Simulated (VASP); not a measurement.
# Sc3B2N (I4/mmm) in VASP: a series of runs

Sc3B2N is run at these levels: PBE; tasks: single point.

Everything below comes from runs of VASP 6.6.1. Logs are shortened: lines on timing, memory, paths and dates and some standing lists are left out, and cuts for length are marked.

**1. The cell of the first run**

It takes space group I4/mmm (No. 139, tetragonal). The conventional cell has a = 4.735 Å, b = 4.735 Å, c = 9.356 Å, α = 90.00°, β = 90.00°, γ = 90.00°. Within 3.1 Å of Sc (site symmetry mmm) lie 2 B at 2.34 Å and 2 Sc at 2.37 Å and 2 N at 2.37 Å. Within 3.1 Å of Sc (site symmetry 4/mmm) lie 4 Sc at 2.37 Å. Within 3.1 Å of B (site symmetry -4m2) lie 2 Sc at 2.34 Å. Within 3.1 Å of N (site symmetry 4/mmm) lie 4 Sc at 2.37 Å.

The cell was generated, and may not be a known phase.

**2. Single point, PBE**

File INCAR:

```
SYSTEM = Sc3B2N
ALGO = Normal
EDIFF = 1E-6
ENCUT = 600
GGA = PE
GGA_COMPAT = .FALSE.
ISIF = 2
ISMEAR = 0
LASPH = .TRUE.
LCHARG = .FALSE.
LREAL = .FALSE.
LWAVE = .FALSE.
NBANDS = 31
NELM = 120
PREC = Accurate
SIGMA = 0.15
```

File KPOINTS:

```
k-points
0
G
  4 4 4
  0 0 0
```

File POSCAR:

```
Sc3B2N
1.0
   -2.3676411677      2.3676411677      4.6779014414
    2.3676411677     -2.3676411677      4.6779014414
    2.3676411677      2.3676411677     -4.6779014414
Sc B N
3 2 1
Direct
    0.5000000000      0.0000000000      0.5000000000
    0.0000000000      0.5000000000      0.5000000000
    0.0000000000      0.0000000000      0.0000000000
    0.7500000000      0.2500000000      0.5000000000
    0.2500000000      0.7500000000      0.5000000000
    0.5000000000      0.5000000000      0.0000000000
```

Potentials or basis: VASP PAW PBE potentials, release 64 (Sc_sv, B, N).

Launch:

```bash
$ cat potpaw_PBE.64/Sc_sv/POTCAR potpaw_PBE.64/B/POTCAR potpaw_PBE.64/N/POTCAR > POTCAR
$ mpirun -np 1 vasp_std > vasp.out
```

OUTCAR:

```text
SYSTEM = Sc3B2N
   EDIFF = 1E-6
   ENCUT = 600
   GGA = PE
   ISIF = 2
   ISMEAR = 0
   LASPH = .TRUE.
   LREAL = .FALSE.
   NELM = 120
   PREC = Accurate

 ion  position               nearest neighbor table
   1  0.500  0.000  0.500-   4 2.34   5 2.34   3 2.37   6 2.37   6 2.37   3 2.37   2 3.35   2 3.35
                             2 3.35   2 3.35
   2  0.000  0.500  0.500-   4 2.34   5 2.34   3 2.37   6 2.37   3 2.37   6 2.37   1 3.35   1 3.35
                             1 3.35   1 3.35
   3  0.000  0.000  0.000-   1 2.37   2 2.37   2 2.37   1 2.37
   4  0.750  0.250  0.500-   1 2.34   2 2.34
   5  0.250  0.750  0.500-   1 2.34   2 2.34
   6  0.500  0.500  0.000-   1 2.37   2 2.37   1 2.37   2 2.37

  LATTYP: Found a body centered tetragonal cell.
 ALAT       =     4.7352823354
 C/A-ratio  =     1.9757645311

  Lattice vectors:

 A1 = (  -2.3676411677,   2.3676411677,   4.6779014414)
 A2 = (   2.3676411677,  -2.3676411677,   4.6779014414)
 A3 = (   2.3676411677,   2.3676411677,  -4.6779014414)

Analysis of symmetry for initial positions (statically):
=====================================================================
 Subroutine PRICEL returns:
 Original cell was already a primitive cell.

 Routine SETGRP: Setting up the symmetry group for a
 body centered tetragonal supercell.

 Subroutine GETGRP returns: Found 16 space group operations
 (whereof 16 operations were pure point group operations)
 out of a pool of 16 trial point group operations.

The static configuration has the point symmetry D_4h.

Analysis of symmetry for dynamics (positions and initial velocities):
=====================================================================
 Subroutine PRICEL returns:
 Original cell was already a primitive cell.

 Routine SETGRP: Setting up the symmetry group for a
 body centered tetragonal supercell.

 Subroutine GETGRP returns: Found 16 space group operations
 (whereof 16 operations were pure point group operations)
 out of a pool of 16 trial point group operations.

The dynamic configuration has the point symmetry D_4h.

 Subroutine INISYM returns: Found 16 space group operations
 (whereof 16 operations are pure point group operations),
 and found     1 'primitive' translations

----------------------------------------------------------------------------------------

                                     Primitive cell

  volume of cell :     104.8921

  direct lattice vectors                    reciprocal lattice vectors
    -2.367641168  2.367641168  4.677901441     0.000000000  0.211180650  0.106885535
     2.367641168 -2.367641168  4.677901441     0.211180650  0.000000000  0.106885535
     2.367641168  2.367641168 -4.677901441     0.211180650  0.211180650  0.000000000

  length of vectors
     5.752756843  5.752756843  5.752756843     0.236689215  0.236689215  0.298654539

  position of ions in fractional coordinates (direct lattice)
     0.500000000  0.000000000  0.500000000
     0.000000000  0.500000000  0.500000000
     0.000000000  0.000000000  0.000000000
     0.750000000  0.250000000  0.500000000
     0.250000000  0.750000000  0.500000000
     0.500000000  0.500000000  0.000000000

  ion indices of the primitive-cell ions
   primitive index   ion index
                 1           1
                 2           2
                 3           3
                 4           4
                 5           5
                 6           6

----------------------------------------------------------------------------------------

 KPOINTS: k-points

Automatic generation of k-mesh.
 Grid dimensions read from file:
 generate k-points for:    4    4    4

 Generating k-lattice:

  Cartesian coordinates                     Fractional coordinates (reciprocal lattice)
     0.000000000  0.052795162  0.026721384     0.250000000  0.000000000  0.000000000
     0.052795162  0.000000000  0.026721384     0.000000000  0.250000000  0.000000000
     0.052795162  0.052795162  0.000000000     0.000000000  0.000000000  0.250000000

  Length of vectors
     0.059172304  0.059172304  0.074663635

  Shift w.r.t. Gamma in fractional coordinates (k-lattice)
     0.000000000  0.000000000  0.000000000

 Subroutine IBZKPT returns following result:
 ===========================================

 Found     13 irreducible k-points:

 Following reciprocal coordinates:
            Coordinates               Weight
  0.000000  0.000000  0.000000      1.000000
  0.250000  0.000000  0.000000      8.000000
  0.500000  0.000000  0.000000      4.000000
  0.250000  0.250000  0.000000      8.000000
  0.500000  0.250000  0.000000     16.000000
 -0.250000  0.250000  0.000000      4.000000
  0.500000  0.500000  0.000000      2.000000
  0.250000  0.250000  0.250000      2.000000
 -0.250000  0.250000  0.250000      4.000000
  0.500000  0.500000  0.250000      4.000000
 -0.250000  0.500000  0.250000      8.000000
 -0.250000 -0.250000  0.250000      2.000000
  0.500000  0.500000  0.500000      1.000000
   k-points           NKPTS =     13   k-points in BZ     NKDIM =     13   number of bands    NBANDS=     31
   number of dos      NEDOS =    301   number of ions     NIONS =      6
   total plane-waves  NPLWV = 110592
   dimension x,y,z NGX =    48 NGY =   48 NGZ =   48
   dimension x,y,z NGXF=    96 NGYF=   96 NGZF=   96
   ions per type =               3   2   1
   NGX,Y,Z   is equivalent  to a cutoff of  13.87, 13.87, 13.87 a.u.
   NGXF,Y,Z  is equivalent  to a cutoff of  27.74, 27.74, 27.74 a.u.
 SYSTEM =  Sc3B2N
   PREC   = accura    normal or accurate (medium, high low for compatibility)
   ISTART =      0    job   : 0-new  1-cont  2-samecut
   ICHARG =      2    charge: 1-file 2-atom 10-const
   ISPIN  =      1    spin polarized calculation?
   LNONCOLLINEAR =      F non collinear calculations
   LSORBIT =      F    spin-orbit coupling
   LASPH  =      T    aspherical Exc in radial PAW
   ENCUT  =  600.0 eV  44.10 Ry    6.64 a.u.  11.49 11.49 11.49*2*pi/ulx,y,z
   NELM   =    120;   NELMIN=  2; NELMDL= -5     # of ELM steps
   EDIFF  = 0.1E-05   stopping-criterion for ELM
   LREAL  =      F    real-space projection
   EDIFFG = 0.1E-04   stopping-criterion for IOM
   NSW    =      0    number of steps for IOM
   IBRION =     -1    ionic relax: 0-MD 1-quasi-New 2-CG
   NFREE  =      0    steps in history (QN), initial steepest desc. (CG)
   ISIF   =      2    stress and relaxation
   ISYM   =      2    0-nonsym 1-usesym 2-fastsym
   POTIM  = 0.5000    time-step for ionic-motion
   TEBEG  =    0.0;   TEEND  =   0.0 temperature during run
   PSTRESS=    0.0 pullay stress
   NELECT =      44.0000    total number of electrons
   NUPDOWN=      -1.0000    fix difference up-down
   EMIN   =  10.00;   EMAX   =-10.00  energy-range for DOS
   EFERMI =   0.00;   METHOD = LEGACY
   ISMEAR =     0;   SIGMA  =   0.15  broadening in eV -4-tet -1-fermi 0-gaus
   EFERMI_NEDOS =   21; number of points for ismear=-14 and -15
   IALGO  =     38    algorithm
   IMIX   =      4    mixing-type and parameters
     AMIX     =   0.40;   BMIX     =  1.00
     AMIX_MAG =   1.60;   BMIX_MAG =  1.00
  volume/ion in A,a.u.               =      17.48       117.97
  Fermi-wavevector in a.u.,A,eV,Ry     =   1.225495  2.315849 20.433737  1.501837
  Thomas-Fermi vector in A             =   2.360531
   LORBIT       =      0    0 simple, 1 ext, 2 COOP (PROOUT), +10 PAW based schemes
   GGA     = PE    functional components
   LHFCALC =     F    Hartree Fock is set to
   AEXX    =    0.0000 exact exchange contribution
   IVDW    =     0    specifies the selected vdW correction
   LEPSILON=     F    determine dielectric tensor
   LRPA    =     F    only Hartree local field effects (RPA)
 non-spin polarized calculation
 Gauss-broadening in eV      SIGMA  =   0.15
  energy-cutoff  :      600.00
  volume of cell :      104.89
 maximum number of plane-waves:      3523
 NGX is ok and might be reduce to    48

 number of electron      44.0000000 magnetization

 Free energy of the ion-electron system (eV)
  ---------------------------------------------------
  ext. energy  EPLUGINS =         0.00000000
  ---------------------------------------------------
  free energy    TOTEN  =       -30.41103113 eV

  energy without entropy =      -30.35722679  energy(sigma->0) =      -30.38412896

 E-fermi :   2.5621     XC(G=0):  -9.7983

 val. band max:        2.5418227593   @ k =   0.2500   0.2500   0.0000
 cond. band min:       2.5778467170   @ k =   0.5000   0.0000   0.0000
 fundamental gap:      0.0360239577
 Fermi energy:         2.5620817061

 k-point     1 :       0.0000    0.0000    0.0000
  band No.  band energies     occupation
      1     -46.6898      2.00000
      2     -45.6778      2.00000
      3     -45.5221      2.00000
      4     -26.5610      2.00000
      5     -26.5610      2.00000
      6     -25.1351      2.00000
[... 23 lines left out ...]
     30       5.7674      0.00000
     31       6.9093      0.00000

 k-point     2 :       0.2500    0.0000    0.0000
  band No.  band energies     occupation
      1     -46.6534      2.00000
      2     -45.6856      2.00000
      3     -45.5598      2.00000
      4     -26.5535      2.00000
      5     -26.1955      2.00000
      6     -25.1132      2.00000
[... 23 lines left out ...]
     30       6.0320      0.00000
     31       6.0989      0.00000

 k-point     3 :       0.5000    0.0000    0.0000
  band No.  band energies     occupation
      1     -46.6136      2.00000
      2     -45.7008      2.00000
      3     -45.5934      2.00000
      4     -26.5459      2.00000
      5     -25.5016      2.00000
      6     -25.0899      2.00000
[... 23 lines left out ...]
     30       5.2173      0.00000
     31       5.5214      0.00000

 k-point     4 :       0.2500    0.2500    0.0000
  band No.  band energies     occupation
      1     -46.6145      2.00000
      2     -45.6892      2.00000
      3     -45.6041      2.00000
      4     -26.1938      2.00000
      5     -26.1803      2.00000
      6     -25.0905      2.00000
[... 23 lines left out ...]
     30       5.8367      0.00000
     31       6.2110      0.00000

 k-point     5 :       0.5000    0.2500    0.0000
  band No.  band energies     occupation
      1     -46.5717      2.00000
      2     -45.7007      2.00000
      3     -45.6445      2.00000
      4     -26.1784      2.00000
      5     -25.4856      2.00000
      6     -25.0656      2.00000
[... 23 lines left out ...]
     30       5.2969      0.00000
     31       5.5790      0.00000

 k-point     6 :      -0.2500    0.2500    0.0000
  band No.  band energies     occupation
      1     -46.6145      2.00000
      2     -45.6892      2.00000
      3     -45.6041      2.00000
      4     -26.1937      2.00000
      5     -26.1802      2.00000
      6     -25.0899      2.00000
[... 23 lines left out ...]
     30       6.2728      0.00000
     31       6.3782      0.00000

 k-point     7 :       0.5000    0.5000    0.0000
  band No.  band energies     occupation
      1     -46.5247      2.00000
      2     -45.7006      2.00000
      3     -45.7006      2.00000
      4     -25.4688      2.00000
      5     -25.4687      2.00000
      6     -25.0397      2.00000
[... 23 lines left out ...]
     30       5.5143      0.00000
     31       5.8856      0.00000

 k-point     8 :       0.2500    0.2500    0.2500
  band No.  band energies     occupation
      1     -46.5247      2.00000
      2     -45.7006      2.00000
      3     -45.7006      2.00000
      4     -25.4688      2.00000
      5     -25.4688      2.00000
      6     -25.0397      2.00000
[... 23 lines left out ...]
     30       5.1906      0.00000
     31       5.4763      0.00000

 k-point     9 :      -0.2500    0.2500    0.2500
  band No.  band energies     occupation
      1     -46.6136      2.00000
      2     -45.7008      2.00000
      3     -45.5934      2.00000
      4     -26.5459      2.00000
      5     -25.5016      2.00000
      6     -25.0899      2.00000
[... 23 lines left out ...]
     30       5.2514      0.00000
     31       5.4433      0.00000

 k-point    10 :       0.5000    0.5000    0.2500
  band No.  band energies     occupation
      1     -46.6145      2.00000
      2     -45.6892      2.00000
      3     -45.6041      2.00000
      4     -26.1939      2.00000
      5     -26.1804      2.00000
      6     -25.0911      2.00000
[... 23 lines left out ...]
     30       5.8105      0.00000
     31       6.3081      0.00000

 k-point    11 :      -0.2500    0.5000    0.2500
  band No.  band energies     occupation
      1     -46.6534      2.00000
      2     -45.6856      2.00000
      3     -45.5598      2.00000
      4     -26.5537      2.00000
      5     -26.1957      2.00000
      6     -25.1144      2.00000
[... 23 lines left out ...]
     30       5.7836      0.00000
     31       6.2630      0.00000

 k-point    12 :      -0.2500   -0.2500    0.2500
  band No.  band energies     occupation
      1     -46.6898      2.00000
      2     -45.6778      2.00000
      3     -45.5222      2.00000
      4     -26.5612      2.00000
      5     -26.5612      2.00000
      6     -25.1363      2.00000
[... 23 lines left out ...]
     30       5.6429      0.00000
     31       7.0945      0.00000

 k-point    13 :       0.5000    0.5000    0.5000
  band No.  band energies     occupation
      1     -46.6898      2.00000
      2     -45.6778      2.00000
      3     -45.5222      2.00000
      4     -26.5613      2.00000
      5     -26.5613      2.00000
      6     -25.1375      2.00000
[... 23 lines left out ...]
     30       5.4197      0.00000
     31       7.1340      0.00000

------------------------ aborting loop because EDIFF is reached ----------------------------------------

  FORCE on cell =-STRESS in cart. coord.  units (eV):
  Direction    XX          YY          ZZ          XY          YZ          ZX
  --------------------------------------------------------------------------------------
  -------------------------------------------------------------------------------------
  Total        0.2504437      0.2504437      0.3240621      0.0000000     -0.0000000      0.0000000
  in kB        3.8254094      3.8254094      4.9498948      0.0000000     -0.0000000      0.0000000
  external PRESSURE =       4.2002379 kB  Pullay stress =       0.0000000 kB

 VOLUME and BASIS-vectors are now :
 -----------------------------------------------------------------------------
  energy-cutoff  :      600.00
  volume of cell :      104.89
      direct lattice vectors                 reciprocal lattice vectors
    -2.367641168  2.367641168  4.677901441     0.000000000  0.211180650  0.106885535
     2.367641168 -2.367641168  4.677901441     0.211180650  0.000000000  0.106885535
     2.367641168  2.367641168 -4.677901441     0.211180650  0.211180650  0.000000000

 POSITION                                       TOTAL-FORCE (eV/Angst)
 -----------------------------------------------------------------------------------
      0.00000      2.36764      0.00000        -0.000000      0.000000     -0.000000
      2.36764      0.00000      0.00000        -0.000000      0.000000     -0.000000
      0.00000      0.00000      0.00000        -0.000000      0.000000     -0.000000
      0.00000      2.36764      2.33895        -0.000000      0.000000      0.000000
      2.36764      0.00000      2.33895         0.000000     -0.000000     -0.000000
      0.00000      0.00000      4.67790        -0.000000      0.000000     -0.000000
 -----------------------------------------------------------------------------------
    total drift:                               -0.000000     -0.000000      0.000000

  FREE ENERGIE OF THE ION-ELECTRON SYSTEM (eV)
  ---------------------------------------------------
  free  energy   TOTEN  =       -30.4110311251 eV

  energy  without entropy=      -30.3572267950  energy(sigma->0) =      -30.38412896
```

It took 92 s on 1 thread of Intel Xeon (Emerald Rapids), shared host; peak memory 0.34 GiB.

What came out:

| Quantity | Value |
| --- | --- |
| Free energy | -30.4110 eV |
| Pressure | 0.4 GPa |
| Band gap on the k mesh | zero (bands 22 and 23 overlap by 0.99 eV) |

Stress tensor (GPa, compression positive):
```
0.38 0.00 0.00
0.00 0.38 0.00
0.00 0.00 0.49
```

Levels at points of the mesh, in eV from the Fermi level:
```csv
k point,band 20,band 21,band 22,band 23,band 24,band 25
"(0.00, 0.00, 0.00)",-1.37,-1.37,-0.88,-0.83,-0.59,1.10
"(0.50, 0.00, 0.00)",-0.77,-0.59,0.02,0.47,0.79,1.07
"(0.50, 0.50, 0.00)",-0.97,-0.44,0.16,1.21,2.01,2.01
"(0.50, 0.50, 0.50)",-0.79,-0.62,-0.53,-0.53,-0.21,0.75
```

Caveat: the k points lie up to 0.37 Å⁻¹ apart, too coarse for converged energies and pressures of a metal.

(Continued in part 2 of 2.)

The gap in the log of VASP goes by the Fermi energy; the results here count the filled bands.